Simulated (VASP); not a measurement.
# Al2O3 (P-3m1) in VASP: single point with r2SCAN

Aim: the single point of Al2O3 with r2SCAN.

Everything below comes from runs of VASP 6.6.1. Logs are shortened: lines on timing, memory, paths and dates and some standing lists are left out, and cuts for length are marked.

## Step 1: The cell of the first run

Symmetry: P-3m1, No. 164, trigonal system. The conventional cell has a = 2.986 Å, b = 2.986 Å, c = 7.600 Å, α = 90.00°, β = 90.00°, γ = 120.00°. Within 2.2 Å of Al (site symmetry 3m) lie 4 O at 1.67 to 1.82 Å. Within 2.4 Å of O (site symmetry 3m) lie 3 Al at 1.82 Å. Within 2.2 Å of O (site symmetry -3m) lie 2 Al at 1.67 Å.

## Step 2: Single point, r2SCAN

Contents of POSCAR:

```
Al2O3
1.0
    2.9858669042      0.0000000000      0.0000000000
   -1.4929334521      2.5858365914      0.0000000000
    0.0000000000      0.0000000000      7.6001968010
Al O
2 3
Direct
    0.0000000000      0.0000000000      0.2809100435
    0.0000000000      0.0000000000      0.7190899565
    0.3333333333      0.6666666667      0.2045247354
    0.6666666667      0.3333333333      0.7954752646
    0.0000000000      0.0000000000      0.5000000000
```

Contents of INCAR.step1:

```
SYSTEM = Al2O3
  ALGO = Normal
  EDIFF = 1E-5
  ENCUT = 660
  GGA = PE
  GGA_COMPAT = .False.
  ISMEAR = 0
  LASPH = .True.
  LCHARG = .False.
  LREAL = .False.
  LWAVE = .True.
  NBANDS = 20
  NELM = 120
  PREC = Accurate
  SIGMA = 0.05
```

Contents of INCAR.step2:

```
SYSTEM = Al2O3
  ALGO = Normal
  EDIFF = 1E-6
  ENCUT = 660
  GGA_COMPAT = .False.
  ISIF = 2
  ISMEAR = 0
  ISTART = 1
  LASPH = .True.
  LCHARG = .False.
  LMIXTAU = .True.
  LREAL = .False.
  LWAVE = .False.
  METAGGA = R2SCAN
  NBANDS = 20
  NELM = 120
  PREC = Accurate
  SIGMA = 0.05
```

Contents of KPOINTS:

```
k-points
0
Gamma
  12 12 4
  0 0 0
```

Potentials or basis: VASP PAW PBE potentials, release 64 (Al, O).

Started as:

```bash
$ cat potpaw_PBE.64/Al/POTCAR potpaw_PBE.64/O/POTCAR > POTCAR
$ cp INCAR.step1 INCAR
$ mpirun -np 1 vasp_std > vasp.out
$ cp INCAR.step2 INCAR
$ mpirun -np 1 vasp_std > vasp.out
```

OUTCAR:

```text
SYSTEM = Al2O3
   EDIFF = 1E-6
   ENCUT = 660
   ISIF = 2
   ISMEAR = 0
   ISTART = 1
   LASPH = .True.
   LREAL = .False.
   METAGGA = R2SCAN
   NELM = 120
   PREC = Accurate

 ion  position               nearest neighbor table
   1  0.000  0.000  0.281-   5 1.67   3 1.82   3 1.82   3 1.82   2 3.33
   2  0.000  0.000  0.719-   5 1.67   4 1.82   4 1.82   4 1.82   1 3.33
   3  0.333  0.667  0.205-   1 1.82   1 1.82   1 1.82
   4  0.667  0.333  0.795-   2 1.82   2 1.82   2 1.82
   5  0.000  0.000  0.500-   1 1.67   2 1.67

  LATTYP: Found a hexagonal cell.
 ALAT       =     2.9858669042
 C/A-ratio  =     2.5453903489

  Lattice vectors:

 A1 = (   2.9858669042,   0.0000000000,   0.0000000000)
 A2 = (  -1.4929334521,   2.5858365914,   0.0000000000)
 A3 = (   0.0000000000,   0.0000000000,   7.6001968010)

Analysis of symmetry for initial positions (statically):
=====================================================================
 Subroutine PRICEL returns:
 Original cell was already a primitive cell.

 Routine SETGRP: Setting up the symmetry group for a
 hexagonal supercell.

 Subroutine GETGRP returns: Found 12 space group operations
 (whereof 12 operations were pure point group operations)
 out of a pool of 24 trial point group operations.

The static configuration has the point symmetry D_3d.

Analysis of symmetry for dynamics (positions and initial velocities):
=====================================================================
 Subroutine PRICEL returns:
 Original cell was already a primitive cell.

 Routine SETGRP: Setting up the symmetry group for a
 hexagonal supercell.

 Subroutine GETGRP returns: Found 12 space group operations
 (whereof 12 operations were pure point group operations)
 out of a pool of 24 trial point group operations.

The dynamic configuration has the point symmetry D_3d.

 Subroutine INISYM returns: Found 12 space group operations
 (whereof 12 operations are pure point group operations),
 and found     1 'primitive' translations

----------------------------------------------------------------------------------------

                                     Primitive cell

  volume of cell :      58.6808

  direct lattice vectors                    reciprocal lattice vectors
     2.985866904  0.000000000  0.000000000     0.334911110  0.193361020  0.000000000
    -1.492933452  2.585836591  0.000000000     0.000000000  0.386722039  0.000000000
     0.000000000  0.000000000  7.600196801     0.000000000  0.000000000  0.131575540

  length of vectors
     2.985866904  2.985866904  7.600196801     0.386722039  0.386722039  0.131575540

  position of ions in fractional coordinates (direct lattice)
     0.000000000  0.000000000  0.280910044
     0.000000000  0.000000000  0.719089956
     0.333333333  0.666666667  0.204524735
     0.666666667  0.333333333  0.795475265
     0.000000000  0.000000000  0.500000000

  ion indices of the primitive-cell ions
   primitive index   ion index
                 1           1
                 2           2
                 3           3
                 4           4
                 5           5

----------------------------------------------------------------------------------------

 KPOINTS: k-points

Automatic generation of k-mesh.
 Grid dimensions read from file:
 generate k-points for:   12   12    4

 Generating k-lattice:

  Cartesian coordinates                     Fractional coordinates (reciprocal lattice)
     0.027909259  0.016113418  0.000000000     0.083333333  0.000000000  0.000000000
     0.000000000  0.032226837  0.000000000     0.000000000  0.083333333  0.000000000
     0.000000000  0.000000000  0.032893885     0.000000000  0.000000000  0.250000000

  Length of vectors
     0.032226837  0.032226837  0.032893885

  Shift w.r.t. Gamma in fractional coordinates (k-lattice)
     0.000000000  0.000000000  0.000000000

 Subroutine IBZKPT returns following result:
 ===========================================

 Found     69 irreducible k-points:

 Following reciprocal coordinates:
            Coordinates               Weight
  0.000000  0.000000  0.000000      1.000000
  0.083333 -0.000000  0.000000      6.000000
  0.166667 -0.000000  0.000000      6.000000
  0.250000 -0.000000  0.000000      6.000000
  0.333333 -0.000000  0.000000      6.000000
  0.416667 -0.000000  0.000000      6.000000
[... 16 lines left out ...]
  0.166667 -0.000000  0.250000      6.000000
  0.000000  0.166667  0.250000      6.000000
 [... further k-points ...]
   k-points           NKPTS =     69   k-points in BZ     NKDIM =     69   number of bands    NBANDS=     20
   number of dos      NEDOS =    301   number of ions     NIONS =      5
   total plane-waves  NPLWV =  50176
   dimension x,y,z NGX =    28 NGY =   28 NGZ =   64
   dimension x,y,z NGXF=    56 NGYF=   56 NGZF=  128
   ions per type =               2   3
   NGX,Y,Z   is equivalent  to a cutoff of  15.59, 15.59, 14.00 a.u.
   NGXF,Y,Z  is equivalent  to a cutoff of  31.18, 31.18, 28.00 a.u.
 SYSTEM =  Al2O3
   PREC   = accura    normal or accurate (medium, high low for compatibility)
   ISTART =      1    job   : 0-new  1-cont  2-samecut
   ICHARG =      0    charge: 1-file 2-atom 10-const
   ISPIN  =      1    spin polarized calculation?
   LNONCOLLINEAR =      F non collinear calculations
   LSORBIT =      F    spin-orbit coupling
   LASPH  =      T    aspherical Exc in radial PAW
   ENCUT  =  660.0 eV  48.51 Ry    6.96 a.u.   6.25  6.25 15.92*2*pi/ulx,y,z
   NELM   =    120;   NELMIN=  2; NELMDL=  0     # of ELM steps
   EDIFF  = 0.1E-05   stopping-criterion for ELM
   LREAL  =      F    real-space projection
   EDIFFG = 0.1E-04   stopping-criterion for IOM
   NSW    =      0    number of steps for IOM
   IBRION =     -1    ionic relax: 0-MD 1-quasi-New 2-CG
   NFREE  =      0    steps in history (QN), initial steepest desc. (CG)
   ISIF   =      2    stress and relaxation
   ISYM   =      2    0-nonsym 1-usesym 2-fastsym
   POTIM  = 0.5000    time-step for ionic-motion
   TEBEG  =    0.0;   TEEND  =   0.0 temperature during run
   PSTRESS=    0.0 pullay stress
   NELECT =      24.0000    total number of electrons
   NUPDOWN=      -1.0000    fix difference up-down
   EMIN   =  10.00;   EMAX   =-10.00  energy-range for DOS
   EFERMI =   0.00;   METHOD = LEGACY
   ISMEAR =     0;   SIGMA  =   0.05  broadening in eV -4-tet -1-fermi 0-gaus
   EFERMI_NEDOS =   21; number of points for ismear=-14 and -15
   IALGO  =     38    algorithm
   IMIX   =      4    mixing-type and parameters
     AMIX     =   0.40;   BMIX     =  1.00
     AMIX_MAG =   1.60;   BMIX_MAG =  1.00
  volume/ion in A,a.u.               =      11.74        79.20
  Fermi-wavevector in a.u.,A,eV,Ry     =   1.215196  2.296388 20.091753  1.476702
  Thomas-Fermi vector in A             =   2.350591
   LORBIT       =      0    0 simple, 1 ext, 2 COOP (PROOUT), +10 PAW based schemes
   METAGGA = R2SCAN    functional components
   LHFCALC =     F    Hartree Fock is set to
   AEXX    =    0.0000 exact exchange contribution
   IVDW    =     0    specifies the selected vdW correction
   LEPSILON=     F    determine dielectric tensor
   LRPA    =     F    only Hartree local field effects (RPA)
 non-spin polarized calculation
 Gauss-broadening in eV      SIGMA  =   0.05
  energy-cutoff  :      660.00
  volume of cell :       58.68
 maximum number of plane-waves:      2276
 NGX is ok and might be reduce to    28

 number of electron      24.0000002 magnetization

 Free energy of the ion-electron system (eV)
  ---------------------------------------------------
  ext. energy  EPLUGINS =         0.00000000
  ---------------------------------------------------
  free energy    TOTEN  =       -46.66996465 eV

  energy without entropy =      -46.66996465  energy(sigma->0) =      -46.66996465

 E-fermi :   3.8940     XC(G=0): -10.1963

 val. band max:        3.6412541498   @ k =   0.0000   0.0000   0.0000
 cond. band min:       6.7834228615   @ k =   0.0000   0.0000   0.0000
 fundamental gap:      3.1421687117
 Fermi energy:         3.8940458969

 k-point     1 :       0.0000    0.0000    0.0000
  band No.  band energies     occupation
      1     -17.2270      2.00000
      2     -17.0513      2.00000
      3     -14.3071      2.00000
      4      -2.3831      2.00000
      5      -1.0655      2.00000
      6      -0.3275      2.00000
[... 12 lines left out ...]
     19      16.9502      0.00000
     20      17.3255      0.00000

 k-point     2 :       0.0833   -0.0000    0.0000
  band No.  band energies     occupation
      1     -17.1720      2.00000
      2     -17.0024      2.00000
      3     -14.2770      2.00000
      4      -2.3524      2.00000
      5      -1.0406      2.00000
      6      -0.5934      2.00000
[... 12 lines left out ...]
     19      17.0322      0.00000
     20      17.1320      0.00000

 k-point     3 :       0.1667   -0.0000    0.0000
  band No.  band energies     occupation
      1     -17.0173      2.00000
      2     -16.8656      2.00000
      3     -14.1941      2.00000
      4      -2.3535      2.00000
      5      -1.3717      2.00000
      6      -1.0649      2.00000
[... 12 lines left out ...]
     19      16.9652      0.00000
     20      17.5866      0.00000

 k-point     4 :       0.2500   -0.0000    0.0000
  band No.  band energies     occupation
      1     -16.7937      2.00000
      2     -16.6710      2.00000
      3     -14.0800      2.00000
      4      -2.6966      2.00000
      5      -2.1923      2.00000
      6      -1.2317      2.00000
[... 12 lines left out ...]
     19      16.8590      0.00000
     20      18.0262      0.00000

 k-point     5 :       0.3333   -0.0000    0.0000
  band No.  band energies     occupation
      1     -16.5526      2.00000
      2     -16.4676      2.00000
      3     -13.9656      2.00000
      4      -3.2797      2.00000
      5      -2.9418      2.00000
      6      -1.0625      2.00000
[... 12 lines left out ...]
     19      16.4599      0.00000
     20      18.2234      0.00000

 k-point     6 :       0.4167   -0.0000    0.0000
  band No.  band energies     occupation
      1     -16.3595      2.00000
      2     -16.3158      2.00000
      3     -13.8824      2.00000
      4      -3.7355      2.00000
      5      -3.4554      2.00000
      6      -0.9629      2.00000
[... 12 lines left out ...]
     19      15.9815      0.00000
     20      18.1487      0.00000

 k-point     7 :       0.5000   -0.0000    0.0000
  band No.  band energies     occupation
      1     -16.2780      2.00000
      2     -16.2663      2.00000
      3     -13.8522      2.00000
      4      -3.9025      2.00000
      5      -3.6379      2.00000
      6      -1.0036      2.00000
[... 12 lines left out ...]
     19      15.8074      0.00000
     20      18.0862      0.00000
[... 277 lines left out ...]
 k-point    20 :       0.0000    0.0000    0.2500
  band No.  band energies     occupation
      1     -17.2041      2.00000
      2     -17.0769      2.00000
      3     -14.3031      2.00000
      4      -2.5166      2.00000
      5      -0.7315      2.00000
      6      -0.3304      2.00000
[... 12 lines left out ...]
     19      16.8809      0.00000
     20      17.4198      0.00000

 k-point    21 :       0.0833   -0.0000    0.2500
  band No.  band energies     occupation
      1     -17.1498      2.00000
      2     -17.0271      2.00000
      3     -14.2733      2.00000
      4      -2.4651      2.00000
      5      -0.8020      2.00000
      6      -0.6132      2.00000
[... 12 lines left out ...]
     19      17.0543      0.00000
     20      17.1658      0.00000

 k-point    22 :       0.0000    0.0833    0.2500
  band No.  band energies     occupation
      1     -17.1497      2.00000
      2     -17.0272      2.00000
      3     -14.2733      2.00000
      4      -2.4663      2.00000
      5      -0.8281      2.00000
      6      -0.5983      2.00000
[... 12 lines left out ...]
     19      17.0914      0.00000
     20      17.2610      0.00000

 k-point    23 :       0.1667   -0.0000    0.2500
  band No.  band energies     occupation
      1     -16.9975      2.00000
      2     -16.8873      2.00000
      3     -14.1914      2.00000
      4      -2.3881      2.00000
      5      -1.3638      2.00000
      6      -1.2104      2.00000
[... 12 lines left out ...]
     19      17.1915      0.00000
     20      17.5271      0.00000

 k-point    24 :       0.0000    0.1667    0.2500
  band No.  band energies     occupation
      1     -16.9964      2.00000
      2     -16.8885      2.00000
      3     -14.1912      2.00000
      4      -2.4007      2.00000
      5      -1.3695      2.00000
      6      -1.2299      2.00000
[... 12 lines left out ...]
     19      17.4565      0.00000
     20      17.5912      0.00000

 [... further k-points ...]
[... 5 lines left out ...]
  --------------------------------------------------------------------------------------
  -------------------------------------------------------------------------------------
  Total       -0.1813023     -0.1813023      0.0288113      0.0000000      0.0000000     -0.0000000
  in kB       -4.9501420     -4.9501420      0.7866432      0.0000000      0.0000000     -0.0000000
  external PRESSURE =      -3.0378802 kB  Pullay stress =       0.0000000 kB

 VOLUME and BASIS-vectors are now :
 -----------------------------------------------------------------------------
  energy-cutoff  :      660.00
  volume of cell :       58.68
      direct lattice vectors                 reciprocal lattice vectors
     2.985866904  0.000000000  0.000000000     0.334911110  0.193361020  0.000000000
    -1.492933452  2.585836591  0.000000000     0.000000000  0.386722039  0.000000000
     0.000000000  0.000000000  7.600196801     0.000000000  0.000000000  0.131575540

 POSITION                                       TOTAL-FORCE (eV/Angst)
 -----------------------------------------------------------------------------------
      0.00000      0.00000      2.13497         0.000000      0.000000     -0.082852
      0.00000      0.00000      5.46523         0.000000      0.000000      0.082852
     -0.00000      1.72389      1.55443        -0.000000      0.000000      0.025155
      1.49293      0.86195      6.04577        -0.000000      0.000000     -0.025155
      0.00000      0.00000      3.80010        -0.000000      0.000000      0.000000
 -----------------------------------------------------------------------------------
    total drift:                                0.000000      0.000000      0.000000

  FREE ENERGIE OF THE ION-ELECTRON SYSTEM (eV)
  ---------------------------------------------------
  free  energy   TOTEN  =       -46.6699646528 eV

  energy  without entropy=      -46.6699646528  energy(sigma->0) =      -46.66996465
```

Run time: 7.8 min. Hardware: 1 thread of Intel Xeon 8481C, shared host; peak memory 0.28 GiB.

Results:

| Item | Value |
| --- | --- |
| Free energy | -46.6700 eV |
| Pressure | -0.3 GPa |
| Largest force | 0.083 eV/Å |
| Band gap on the k mesh | 3.14 eV |

Forces on the atoms (eV/Å):
```
Al   0.000  0.000 -0.083
Al   0.000  0.000  0.083
O    0.000  0.000  0.025
O    0.000  0.000 -0.025
O    0.000  0.000  0.000
```

Levels at points of the mesh, in eV from the valence-band top:
```
           k point  band 8  band 9  band 10  band 11  band 12  band 13  band 14  band 15  band 16  band 17
(0.00, 0.00, 0.00)   -3.96   -3.96    -2.55     0.00     0.00     3.14     5.24     8.18    11.31    11.69
(0.50, 0.00, 0.00)   -4.55   -3.67    -3.35    -1.87    -0.52     5.38     7.10     9.13    10.05    10.62
(0.00, 0.00, 0.50)   -3.95   -3.92    -3.23     0.00     0.00     4.04     4.25     9.18     9.46    13.19
(0.50, 0.00, 0.50)   -4.54   -3.58    -3.55    -1.81    -0.52     5.87     6.42     9.22     9.49    11.53
```

Caveat: the PAW data sets were made with another functional, which shifts forces and pressure a little. A k mesh can miss the band edges.
